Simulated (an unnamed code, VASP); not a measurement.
**B3C2Br: VASP beside the unnamed code**

```
B C Br
1.0
     2.73973    0.00000    0.00000
    -1.36986    2.37268    0.00000
     0.00000    0.00000   11.55405
B C Br
3 2 1
Direct
  0.66667 0.33333 0.36603
  0.33333 0.66667 0.63397
  0.00000 0.00000 0.50000
  0.66667 0.33333 0.62931
  0.33333 0.66667 0.37069
  0.00000 0.00000 0.00000
```

Change from the starting cell: species swapped into the Li3LaBi2 type (P-3m1, No. 164).

Alike in both runs: functional PBE; k mesh 18 × 18 × 4; occupations gaussian, width 0.1 eV; no spin polarisation.

The unnamed code relaxed the structure, and its values are those at the end. VASP's run is a single point on that final structure, the one shown.

```csv
,VASP,unnamed code
version,VASP 6.6.1,unnamed code
potentials or method,"VASP PAW PBE potentials, release 64 (B, C, Br)","scalar-relativistic, plane waves, PAW"
plane-wave cutoff (eV),520,420
valence electrons in the cell,24,24
```

```tsv
	VASP	unnamed code	unnamed code less VASP
gap on the k mesh at the Fermi level (eV)	none	none	-
pressure (GPa)	0.1	0.0	-0.06
```

A gap of «none» marks a metal or a gap that the smearing closes.

Cost of the runs:

|  | VASP | unnamed code |
| --- | --- | --- |
| wall time | not given | 114 s |
| run on | 1 core | 1 thread |
| processor | virtual AMD Turin | Arm Neoverse V2 |
| launch command | `mpirun -np 1 vasp_std > vasp.out` | `dft run input.yaml --threads 1 --pin off --max-ram 2560MiB --backend cpu --events-out ev --progress --plain --runs-dir out` |

Each time is that of a single run on a host shared with other jobs, which can slow it. The unnamed code's time covers its whole relaxation, of 13 steps. The unnamed code was a development build.
